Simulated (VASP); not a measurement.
# Bi2Pd3Br in VASP: single point with PBE

Aim: the single point of Bi2Pd3Br with PBE.

All numbers are computed with VASP 6.6.1; they aren't measurements. Logs are shortened: lines on timing, memory, paths and dates and some standing lists are left out, and cuts for length are marked.

## (1) The cell of the first run

The typed cell holds 6 atoms: a = 5.990 Å, b = 5.990 Å, c = 4.476 Å, α = 90.00°, β = 90.00°, γ = 120.00°.

The cell was generated, and may not be a known phase.

## (2) Single point, PBE

INCAR reads:

```
SYSTEM = Bi2Pd3Br
PREC = Accurate
ENCUT = 500
EDIFF = 1E-6
ISMEAR = 0
SIGMA = 0.2
LREAL = .False.
LASPH = .True.
NELM = 120
ALGO = Normal
ISIF = 2
LWAVE = .False.
LCHARG = .False.
GGA = PE
NBANDS = 42
GGA_COMPAT = .False.
```

KPOINTS reads:

```
regular mesh
0
Gamma
  3 3 3
  0 0 0
```

POSCAR reads:

```
Bi2Pd3Br
1.0
    5.9902763767      0.0000000000      0.0000000000
   -2.9951381883      5.1877315179      0.0000000000
    0.0000000000      0.0000000000      4.4764697219
Bi Pd Br
2 3 1
Direct
    0.6666666667      0.3333333333      0.5000770021
    0.3333333333      0.6666666667      0.4999229979
    0.5000000000      0.0000000000      0.0000000000
    0.0000000000      0.5000000000      0.0000000000
    0.5000000000      0.5000000000      0.0000000000
    0.0000000000      0.0000000000      0.5000000000
```

Potentials or basis: VASP PAW PBE potentials, release 64 (Bi_d, Pd, Br).

Run with:

```sh
> cat potpaw_PBE.64/Bi_d/POTCAR potpaw_PBE.64/Pd/POTCAR potpaw_PBE.64/Br/POTCAR > POTCAR
> mpirun -np 1 vasp_std > vasp.out
```

OUTCAR:

```text
SYSTEM = Bi2Pd3Br
   PREC = Accurate
   ENCUT = 500
   EDIFF = 1E-6
   ISMEAR = 0
   LREAL = .False.
   LASPH = .True.
   NELM = 120
   ISIF = 2
   GGA = PE

 ion  position               nearest neighbor table
   1  0.667  0.333  0.500-   3 2.83   4 2.83   5 2.83   3 2.83   4 2.83   5 2.83   2 3.46   2 3.46
                             2 3.46
   2  0.333  0.667  0.500-   3 2.83   4 2.83   5 2.83   3 2.83   4 2.83   5 2.83   1 3.46   1 3.46
                             1 3.46
   3  0.500  0.000  0.000-   1 2.83   2 2.83   1 2.83   2 2.83   5 3.00   5 3.00   4 3.00   4 3.00

   4  0.000  0.500  0.000-   1 2.83   2 2.83   1 2.83   2 2.83   5 3.00   5 3.00   3 3.00   3 3.00

   5  0.500  0.500  0.000-   1 2.83   2 2.83   1 2.83   2 2.83   3 3.00   3 3.00   4 3.00   4 3.00

   6  0.000  0.000  0.500-

  LATTYP: Found a hexagonal cell.
 ALAT       =     5.9902763767
 C/A-ratio  =     0.7472893470

  Lattice vectors:

 A1 = (   5.9902763767,   0.0000000000,   0.0000000000)
 A2 = (  -2.9951381883,   5.1877315179,   0.0000000000)
 A3 = (   0.0000000000,   0.0000000000,   4.4764697219)

Analysis of symmetry for initial positions (statically):
=====================================================================
 Subroutine PRICEL returns:
 Original cell was already a primitive cell.

 Routine SETGRP: Setting up the symmetry group for a
 hexagonal supercell.

 Subroutine GETGRP returns: Found 12 space group operations
 (whereof 12 operations were pure point group operations)
 out of a pool of 24 trial point group operations.

The static configuration has the point symmetry D_3d.

Analysis of symmetry for dynamics (positions and initial velocities):
=====================================================================
 Subroutine PRICEL returns:
 Original cell was already a primitive cell.

 Routine SETGRP: Setting up the symmetry group for a
 hexagonal supercell.

 Subroutine GETGRP returns: Found 12 space group operations
 (whereof 12 operations were pure point group operations)
 out of a pool of 24 trial point group operations.

The dynamic configuration has the point symmetry D_3d.

 Subroutine INISYM returns: Found 12 space group operations
 (whereof 12 operations are pure point group operations),
 and found     1 'primitive' translations

[... 84 lines left out ...]
   EDIFF  = 0.1E-05   stopping-criterion for ELM
   LREAL  =      F    real-space projection
   EDIFFG = 0.1E-04   stopping-criterion for IOM
   NSW    =      0    number of steps for IOM
   IBRION =     -1    ionic relax: 0-MD 1-quasi-New 2-CG
   NFREE  =      0    steps in history (QN), initial steepest desc. (CG)
   ISIF   =      2    stress and relaxation
   ISYM   =      2    0-nonsym 1-usesym 2-fastsym
   POTIM  = 0.5000    time-step for ionic-motion
   TEBEG  =    0.0;   TEEND  =   0.0 temperature during run
   PSTRESS=    0.0 pullay stress
   NELECT =      67.0000    total number of electrons
   NUPDOWN=      -1.0000    fix difference up-down
   EMIN   =  10.00;   EMAX   =-10.00  energy-range for DOS
   EFERMI =   0.00;   METHOD = LEGACY
   ISMEAR =     0;   SIGMA  =   0.20  broadening in eV -4-tet -1-fermi 0-gaus
   EFERMI_NEDOS =   21; number of points for ismear=-14 and -15
   IALGO  =     38    algorithm
   IMIX   =      4    mixing-type and parameters
     AMIX     =   0.40;   BMIX     =  1.00
     AMIX_MAG =   1.60;   BMIX_MAG =  1.00
  volume/ion in A,a.u.               =      23.19       156.46
  Fermi-wavevector in a.u.,A,eV,Ry     =   1.283255  2.425001 22.405318  1.646744
  Thomas-Fermi vector in A             =   2.415519
   LORBIT       =      0    0 simple, 1 ext, 2 COOP (PROOUT), +10 PAW based schemes
   GGA     = PE    functional components
   LHFCALC =     F    Hartree Fock is set to
   AEXX    =    0.0000 exact exchange contribution
   IVDW    =     0    specifies the selected vdW correction
   LEPSILON=     F    determine dielectric tensor
   LRPA    =     F    only Hartree local field effects (RPA)
 non-spin polarized calculation
 Gauss-broadening in eV      SIGMA  =   0.20
  energy-cutoff  :      500.00
  volume of cell :      139.11
 maximum number of plane-waves:      3535
 NGX is ok and might be reduce to    48
   NGX = 21   NGY = 21   NGZ = 17

 number of electron      66.9999998 magnetization

 Free energy of the ion-electron system (eV)
  ---------------------------------------------------
  ext. energy  EPLUGINS =         0.00000000
  ---------------------------------------------------
  free energy    TOTEN  =       -25.53195666 eV

  energy without entropy =      -25.46385273  energy(sigma->0) =      -25.49790469

 E-fermi :   6.6484     XC(G=0): -10.7060

 val. band max:        6.3422513148   @ k =   0.3333   0.0000   0.3333
 cond. band min:       6.7304038031   @ k =   0.0000   0.3333   0.3333
 fundamental gap:      0.3881524882
 Fermi energy:         6.6484110873

 k-point     1 :       0.0000    0.0000    0.0000
  band No.  band energies     occupation
      1     -16.2758      2.00000
      2     -16.2758      2.00000
      3     -16.2150      2.00000
      4     -16.2150      2.00000
      5     -16.2127      2.00000
      6     -16.2083      2.00000
[... 304 lines left out ...]
     41      13.4747      0.00000
     42      13.6841      0.00000

------------------------ aborting loop because EDIFF is reached ----------------------------------------

  FORCE on cell =-STRESS in cart. coord.  units (eV):
  Direction    XX          YY          ZZ          XY          YZ          ZX
  --------------------------------------------------------------------------------------
  -------------------------------------------------------------------------------------
  Total       -0.2662417     -0.2662417     -0.2582266     -0.0000000     -0.0000000     -0.0000000
  in kB       -3.0663849     -3.0663849     -2.9740720     -0.0000000     -0.0000000     -0.0000000
  external PRESSURE =      -3.0356139 kB  Pullay stress =       0.0000000 kB

 VOLUME and BASIS-vectors are now :
 -----------------------------------------------------------------------------
  energy-cutoff  :      500.00
  volume of cell :      139.11
      direct lattice vectors                 reciprocal lattice vectors
     5.990276377  0.000000000  0.000000000     0.166937206  0.096381241  0.000000000
    -2.995138188  5.187731518  0.000000000     0.000000000  0.192762481  0.000000000
     0.000000000  0.000000000  4.476469722     0.000000000  0.000000000  0.223390319

 POSITION                                       TOTAL-FORCE (eV/Angst)
 -----------------------------------------------------------------------------------
      2.99514      1.72924      2.23858         0.000000     -0.000000     -0.002984
     -0.00000      3.45849      2.23789        -0.000000      0.000000      0.002984
      2.99514      0.00000      0.00000        -0.000000      0.000000      0.000000
     -1.49757      2.59387      0.00000        -0.000000      0.000000      0.000000
      1.49757      2.59387      0.00000         0.000000      0.000000      0.000000
      0.00000      0.00000      2.23823        -0.000000      0.000000      0.000000
 -----------------------------------------------------------------------------------
    total drift:                               -0.000000      0.000000      0.000000

  FREE ENERGIE OF THE ION-ELECTRON SYSTEM (eV)
  ---------------------------------------------------
  free  energy   TOTEN  =       -25.5319566582 eV

  energy  without entropy=      -25.4638527292  energy(sigma->0) =      -25.49790469
```

It took 64 s on 1 thread of Intel Xeon 8481C, shared host; peak memory 0.28 GiB.

What came out:

```yaml
Free_energy: -25.5320 eV
Pressure: -0.3 GPa
Band_gap_on_the_k_mesh: zero (an odd number of electrons rules out a gap without spin polarisation)
```

Forces in eV/Å, atoms in the order of the input:
```
Bi   0.000  0.000 -0.003
Bi   0.000  0.000  0.003
Pd   0.000  0.000  0.000
Pd   0.000  0.000  0.000
Pd   0.000  0.000  0.000
Br   0.000  0.000  0.000
```

Caveat: the k points lie up to 0.47 Å⁻¹ apart, too coarse for converged energies and pressures of a metal; spin-orbit coupling is left out, which moves the levels of the heavy elements.

The gap in the log of VASP goes by the Fermi energy; the results here count the filled bands.